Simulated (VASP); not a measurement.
The system is SiNi2.

```
Si Ni
1.0
     3.86846    0.00000    0.00000
     0.00000    4.91699    0.00000
     1.93423    0.00000    3.35019
Si Ni
2 4
Direct
  0.33333 0.25000 0.33333
  0.66667 0.75000 0.66667
  0.00000 0.00000 0.00000
  0.00000 0.50000 0.00000
  0.33333 0.75000 0.33333
  0.66667 0.25000 0.66667
```

Base run:

- Program: VASP 6.6.1
- Functional: LDA
- Potentials or basis: VASP PAW LDA potentials, release 64 (Si, Ni)
- Cutoff: 520 eV
- k mesh: 9 × 7 × 10
- Occupations: gaussian, width 0.1 eV
- Spin: no spin polarisation

Its results: band gap on the k mesh zero (bands 24 and 25 overlap by 3.31 eV); pressure -6.0 GPa; largest force 0.005 eV/Å.

Question: The run is repeated on the same cell with these changes: functional from LDA to PBEsol; potentials or basis from VASP PAW LDA potentials, release 64 (Si, Ni) to VASP PAW PBE potentials, release 64 (Si, Ni). What comes out?

Answer: Band gap on the k mesh zero (bands 24 and 25 overlap by 3.33 eV); pressure 0.1 GPa; largest force 0.005 eV/Å.

Caveats: the cell stands under tension (at least some runs); the PAW data sets were made with another functional, which shifts forces and pressure a little (at least some runs).

Wall time of the runs with 6 atoms in the input: LDA single point, 11 min; PBEsol single point, 12 min. They ran on one MPI rank of Intel Xeon 8259CL. Launch command: `mpirun -np 1 vasp_std > vasp.out`. The times give a sense of scale, and aren't a controlled comparison. The hosts were shared with other jobs, which can slow a run.
